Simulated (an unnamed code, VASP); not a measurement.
**AlAs in VASP and in the unnamed code**

The input INCAR:

```
ALGO = Normal ; DIPOL = 0.5 0.5 0.364
EDIFF = 1E-6 ; ENCUT = 400
GGA = PE ; GGA_COMPAT = F
IDIPOL = 3 ; ISIF = 2
ISMEAR = 0 ; LASPH = T
LCHARG = F ; LDIPOL = T
LREAL = F ; LWAVE = F
NBANDS = 36 ; NELM = 120
NELMDL = -8 ; PREC = Accurate
SIGMA = 0.05
```

KPOINTS

```
k-points
0
Gamma
  8 6 1
```

POSCAR

```
AlAs
1.0
    4.0501042805      0.0000000000      0.0000000000
    0.0000000000      5.7277124269      0.0000000000
    0.0000000000      0.0000000000     30.7136545456
Al As
6 6
Direct
    0.0000000000     -0.0632981146      0.2151929927
    0.5000000000      0.3537351035      0.2612101588
    0.0000000000     -0.1401393529      0.3312134135
    0.5000000000      0.3592775799      0.3957343719
    0.0000000000     -0.1358623759      0.4616592495
    0.5000000000      0.3534233065      0.5278206528
    0.5000000000      0.1381600904      0.1911421560
    0.0000000000      0.6052985937      0.2653239447
    0.5000000000      0.1120483576      0.3294972177
    0.0000000000      0.6081795630      0.3969524679
    0.5000000000      0.1097015917      0.4618188830
    1.0000000000      0.6391227186      0.5306574526
```

Input for the unnamed code:

```yaml
crystal:
  lattice:
    - [4.0501042805, 0.0, 0.0]
    - [0.0, 5.7277124269, 0.0]
    - [0.0, 0.0, 30.7136545456]
  atoms:
    - { symbol: Al, position: [0.0, -0.0632981146, 0.2151929927] }
    - { symbol: As, position: [0.5, 0.1381600904, 0.191142156] }
    - { symbol: Al, position: [0.5, 0.3537351035, 0.2612101588] }
    - { symbol: As, position: [0.0, 0.6052985937, 0.2653239447] }
    - { symbol: Al, position: [0.0, -0.1401393529, 0.3312134135] }
    - { symbol: As, position: [0.5, 0.1120483576, 0.3294972177] }
    - { symbol: Al, position: [0.5, 0.3592775799, 0.3957343719] }
    - { symbol: As, position: [0.0, 0.608179563, 0.3969524679] }
    - { symbol: Al, position: [0.0, -0.1358623759, 0.4616592495] }
    - { symbol: As, position: [0.5, 0.1097015917, 0.461818883] }
    - { symbol: Al, position: [0.5, 0.3534233065, 0.5278206528] }
    - { symbol: As, position: [1.0, 0.6391227186, 0.5306574526] }
basis:
  ecutwfc: 420
kpoints:
  mp_grid: { grid: [8, 6, 1] }
hamiltonian:
  xc: pbe
  pseudopotentials: { kind: paw, paw: { folder: soft_1 } }
scf:
  occupations: { method: gaussian, width: 0.05 }
  n_extra_bands: 10
  max_iter: 160
output:
  forces: true
  eigenvalues: true
efield:
  axis: 3
  dipole_correction: true
```

Alike in both runs: task single point; functional PBE; k mesh 8 × 6 × 1; occupations gaussian, width 0.05 eV; no spin polarisation.

|  | VASP | unnamed code |
| --- | --- | --- |
| version | VASP 6.6.1 | unnamed code |
| potentials or method | VASP PAW PBE potentials, release 64 (Al, As) | scalar-relativistic, plane waves, PAW |
| plane-wave cutoff (eV) | 400 | 420 |
| valence electrons in the cell | 48 | 108 |

|  | VASP | unnamed code | unnamed code less VASP |
| --- | --- | --- | --- |
| gap on the k mesh at the Fermi level (eV) | 0.58 | 0.59 | +0.003 |
| least direct gap on the mesh (eV) | 0.58 | 0.59 | +0.001 |
| rms of the force components (eV/Å) | 0.492 | 0.493 | +0.0008 |

With one functional, cell and mesh, what is left measures potentials, basis and numerics. VASP's potentials hold 48 valence electrons a cell and the unnamed code's 108, so a difference there can come from the potentials and not from the codes.

Run times:

|  | VASP | unnamed code |
| --- | --- | --- |
| wall time | not given | 5.1 s |
| run on | 1 core | 2 threads |
| processor | Intel Xeon 8259CL | AMD EPYC 7R13 (Zen 3) |
| GPUs | none | 1 NVIDIA H100 GPU |
| launch command | `mpirun -np 1 vasp_std > vasp.out` | not recorded |

Each run was timed once on a shared host, so it is rough. A time includes anything else that the run computed. The unnamed code was a development build.
